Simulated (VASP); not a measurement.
## GaP: single point with LDA

GaP:

```xyz
2
Lattice="0.0000 2.7252 2.7252 2.7252 0.0000 2.7252 2.7252 2.7252 0.0000" Properties=species:S:1:pos:R:3 pbc="T T T"
Ga    0.0000    0.0000    0.0000
P     1.3526    1.3626    1.3626
```

```json
{"Program": "VASP 6.6.1", "Task": "single point", "Functional": "LDA", "Potentials or basis": "VASP PAW LDA potentials, release 64 (Ga_d, P)", "Cutoff": "520 eV", "k mesh": "6 × 6 × 6", "Occupations": "gaussian, width 0.01 eV", "Spin": "no spin polarisation"}
```

```json
{"Pressure": "-2.7 GPa", "Largest force": "0.097 eV/Å", "Band gap on the k mesh": "1.46 eV, indirect (least direct gap 1.60 eV)"}
```

Forces in eV/Å, atoms in the order of the input:
```
Ga  -0.097  0.000  0.000
P    0.097  0.000  0.000
```

Stress tensor (GPa, compression positive):
```
-2.66  0.00  0.00
 0.00 -2.65  0.27
 0.00  0.27 -2.65
```

Levels at points of the mesh, in eV from the valence-band top:
| k point | band 6 | band 7 | band 8 | band 9 | band 10 | band 11 | band 12 | band 13 |
| --- | --- | --- | --- | --- | --- | --- | --- | --- |
| (0.00, 0.00, 0.00) | -12.54 | -0.06 | -0.03 | 0.00 | 1.60 | 3.74 | 3.76 | 3.78 |
| (0.50, 0.00, 0.00) | -10.45 | -6.77 | -1.18 | -1.14 | 1.49 | 4.57 | 4.64 | 8.02 |
| (0.00, 0.50, 0.00) | -10.46 | -6.72 | -1.19 | -1.14 | 1.47 | 4.56 | 4.62 | 8.00 |
| (0.50, 0.50, 0.00) | -9.54 | -6.87 | -2.74 | -2.74 | 1.46 | 1.65 | 10.42 | 10.42 |
| (0.00, 0.50, 0.50) | -9.54 | -6.87 | -2.75 | -2.73 | 1.46 | 1.65 | 10.41 | 10.44 |

Run time: 46 s on 1 thread of Intel Xeon 8259CL (shared host), peak memory 0.16 GiB.

A k mesh can miss the band edges. LDA gaps usually lie below the measured ones, often by a third to a half.
